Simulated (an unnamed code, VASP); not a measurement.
**Two plane-wave programs on HgTe**

```
Hg Te
1.0
     0.78574    3.66041    3.66041
     3.66041    0.78574    3.66041
     3.66041    3.66041    0.78574
Hg Te
1 1
Direct
  0.00000 0.00000 0.00000
  0.75000 0.75000 0.75000
```

Alike in both runs: task single point; functional PBEsol; k mesh 14 × 14 × 14; occupations gaussian, width 0.15 eV; no spin polarisation.

```csv
,VASP,unnamed code
version,VASP 6.6.1,unnamed code
potentials or method,"VASP PAW PBE potentials, release 64 (Hg, Te), cutoff 520 eV","scalar-relativistic, plane waves, PAW"
valence electrons in the cell,18,36
```

```csv
,VASP,unnamed code,unnamed code less VASP
gap on the k mesh at the Fermi level (eV),none,none,-
pressure (GPa),9.0,8.8,-0.23
"traceless stress, the component that is largest in VASP (GPa)",-5.70,-5.63,+0.070
rms of the force components (eV/Å),0.696,0.670,-0.0261
```

VASP's potentials were made for PBE, not for PBEsol. Atom by atom the forces differ by 0.026 eV/Å (rms over components). A gap of «none» marks a metal or a gap that the smearing closes. VASP's potentials hold 18 valence electrons a cell and the unnamed code's 36, so a difference there can come from the potentials and not from the codes.

Spin-orbit coupling is off throughout.

Time and hardware:

- unnamed code: 27 s of wall time on 1 thread of an Intel Xeon at 2.7 GHz, started by `dft run input.yaml --threads 1 --pin off --max-ram 2560MiB --backend cpu --events-out ev --progress --plain --runs-dir out`.

Each time is that of a single run on a host shared with other jobs, which can slow it. A time includes anything else that the run computed. The unnamed code was a development build.
